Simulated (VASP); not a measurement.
Input of a VASP 6.6.1 run:

Contents of INCAR:

```
PREC     = Accurate       # precision mode
ENCUT    = 1330           # plane-wave cutoff, eV
EDIFF    = 1E-6           # SCF threshold, eV
ISMEAR   = -1             # smearing method
SIGMA    = 0.05           # smearing width, eV
LREAL    = F              # projectors in reciprocal space
LASPH    = T              # aspherical terms in the spheres
NELM     = 200            # most SCF steps
ALGO     = Normal         # electronic algorithm
ISIF     = 2              # what is computed and relaxed
LWAVE    = F              # write WAVECAR
LCHARG   = F              # write CHGCAR
LNONCOLLINEAR= T              # non-collinear magnetism
MAGMOM   = 0 0 0 0 0 0    # initial moments
LORBIT   = 11             # projections on sites
LSORBIT  = T              # spin-orbit coupling
GGA_COMPAT= F            
LORBMOM  = T            
NBANDS   = 30             # bands
```

Contents of KPOINTS:

```
Automatic mesh
0
Gamma
  10 10 10
```

File POSCAR:

```
GaN
1.0
    0.0000000000      2.2535006075      2.2535006075
    2.2535006075      0.0000000000      2.2535006075
    2.2535006075      2.2535006075      0.0000000000
Ga N
1 1
Direct
    0.0000000000      0.0000000000      0.0000000000
    0.2500000000      0.2500000000      0.2500000000
```

Potentials or basis: VASP PAW LDA potentials, release 64 (Ga_d, N_h).

Run with:

```sh
$ cat potpaw_LDA.64/Ga_d/POTCAR potpaw_LDA.64/N_h/POTCAR > POTCAR
$ mpirun -np 1 vasp_ncl > vasp.out
```

Question: Estimate the pressure.

Answer: -5.6 GPa.

Question: What does it give for the net moment?

Answer: 0.00 μB per cell.

Moments on the atoms (μB; x, y, z):
```
Ga  0.00 0.00 0.00
N   0.00 0.00 0.00
```

Caveat: the cell stands under tension.

The LDA single point with spin-orbit coupling behind this (2 atoms in its input) needed 6.2 min of wall time on one MPI rank of Intel Xeon Platinum 8259CL (Skylake/Cascade Lake). The host was shared with other jobs.
